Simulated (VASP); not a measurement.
Write the native input for VASP 6.6.1 that does the following.

| Item | Value |
| --- | --- |
| Task | single point |
| Functional | PBEsol |
| Potentials or basis | VASP PAW PBE potentials, release 64 (Al, N) |
| Cutoff | 600 eV |
| k mesh | 3 × 3 × 2 |
| Occupations | gaussian, width 0.01 eV |
| Spin | no spin polarisation |
| Dipole correction | no |
| Further INCAR settings | ALGO = Normal; EDIFF = 1e-06; NBANDS = 16 |

The structure of AlN lies in POSCAR:

```
AlN
1.0
    3.2923467877      0.0000000000      0.0000000000
   -1.6461733939      2.8512559562      0.0000000000
    0.0000000000      0.0000000000      4.1369586102
Al N
2 2
Direct
    0.3333333333      0.6666666667      0.2500000000
    0.6666666667      0.3333333333      0.7500000000
    0.6666666667      0.3333333333      0.2500000000
    0.3333333333      0.6666666667      0.7500000000
```

One way to write it, as run:

INCAR

```
SYSTEM = AlN
PREC     = Accurate       ! precision mode
ENCUT    = 600            ! plane-wave cutoff, eV
EDIFF    = 1E-6           ! SCF threshold, eV
ISMEAR   = 0              ! smearing method
SIGMA    = 0.01           ! smearing width, eV
LREAL    = .FALSE.        ! projectors in reciprocal space
LASPH    = .TRUE.         ! aspherical terms in the spheres
NELM     = 120            ! most SCF steps
ALGO     = Normal         ! electronic algorithm
ISIF     = 2              ! what is computed and relaxed
LWAVE    = .FALSE.        ! write WAVECAR
LCHARG   = .FALSE.        ! write CHGCAR
GGA      = PS             ! functional
NBANDS   = 16             ! bands
GGA_COMPAT= .FALSE.
```

KPOINTS

```
regular mesh
0
G
  3 3 2
  0 0 0
```

Potentials or basis: VASP PAW PBE potentials, release 64 (Al, N).

Launch:

```sh
$ cat potpaw_PBE.64/Al/POTCAR potpaw_PBE.64/N/POTCAR > POTCAR
$ mpirun -np 1 vasp_std > vasp.out
```

Results of the run:

```
Pressure               : 1.2 GPa
Band gap on the k mesh : 3.38 eV, direct
```

Caveat: the k points lie up to 0.76 Å⁻¹ apart; the PAW data sets were made with another functional, which shifts forces and pressure a little.

Run time: 5.5 s on 1 thread of AMD EPYC 9R14 (Zen 4) (shared host), peak memory 0.12 GiB.
